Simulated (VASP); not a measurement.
Wanted: the native input for a VASP 6.6.1 run.

```yaml
Task: single point
Functional: PBE
Potentials_or_basis: VASP PAW PBE potentials, release 64 (Rh_pv)
Cutoff: 520 eV
k_mesh: 1 × 2 × 1
Occupations: fermi-dirac, width 0.1 eV
Spin: no spin polarisation
Dipole_correction: no
Further_INCAR_settings: LREAL = Auto; ALGO = Normal; EDIFF = 1e-07; NBANDS = 150
```

The structure of Rh lies in POSCAR:

```
Rh
1.0
   11.4000000000      0.0000000000      0.0000000000
    0.0000000000      5.3740120000      0.0000000000
    0.0000000000      0.0000000000     13.6870060000
Rh
18
Direct
    0.0000000000      0.0000000000      0.0730619976
    0.3333333333      0.0000000000      0.0730619976
    0.6666666667      0.0000000000      0.0730619976
    0.0000000000      0.4999988835      0.0730619976
    0.3333333333      0.4999988835      0.0730619976
    0.6666666667      0.4999988835      0.0730619976
    0.1710701754      0.2506321162      0.1680645132
    0.5153421053      0.2841452531      0.1592532362
    0.8467807018      0.2382391405      0.1468765338
    0.1802631579      0.7391870357      0.1673704242
    0.5030701754      0.7549108562      0.1531963966
    0.8270000000      0.7461836706      0.1604587592
    0.0034210526      0.0052288681      0.2600057310
    0.3503947368      0.0050055713      0.2576823595
    0.6834736842      0.0123929757      0.2555708677
    0.0167807018      0.5308138501      0.2499597063
    0.3621842105      0.4953096495      0.2615400329
    0.6739122807      0.5557672741      0.2533059458
```

These files were run (other wordings do the same):

INCAR

```
SYSTEM = Rh
PREC = Accurate ; ENCUT = 520
EDIFF = 1E-7 ; ISMEAR = -1
SIGMA = 0.1 ; LREAL = Auto
LASPH = .True. ; NELM = 100
ALGO = Normal ; ISIF = 2
LWAVE = .False. ; LCHARG = .False.
GGA = PE ; NBANDS = 150
```

KPOINTS

```
regular mesh
0
Gamma
  1 2 1
  0 0 0
```

Potentials or basis: VASP PAW PBE potentials, release 64 (Rh_pv).

Run with:

```bash
$ cat potpaw_PBE.64/Rh_pv/POTCAR > POTCAR
$ mpirun -np 1 vasp_std > vasp.out
```

It gave:

```yaml
Largest_force: 3.021 eV/Å
Band_gap_on_the_k_mesh: zero (bands 135 and 136 overlap by 0.35 eV)
```

Caveat: the k points lie up to 0.58 Å⁻¹ apart; the atoms stand as in a frame of molecular dynamics; there is no dipole correction, which matters where the two faces differ.

Run time: 17 min on 1 thread of Intel(R) Xeon(R) Platinum 8259CL CPU @ 2.50GHz (Skylake/Cascade Lake) (shared host), peak memory 0.8 GiB.
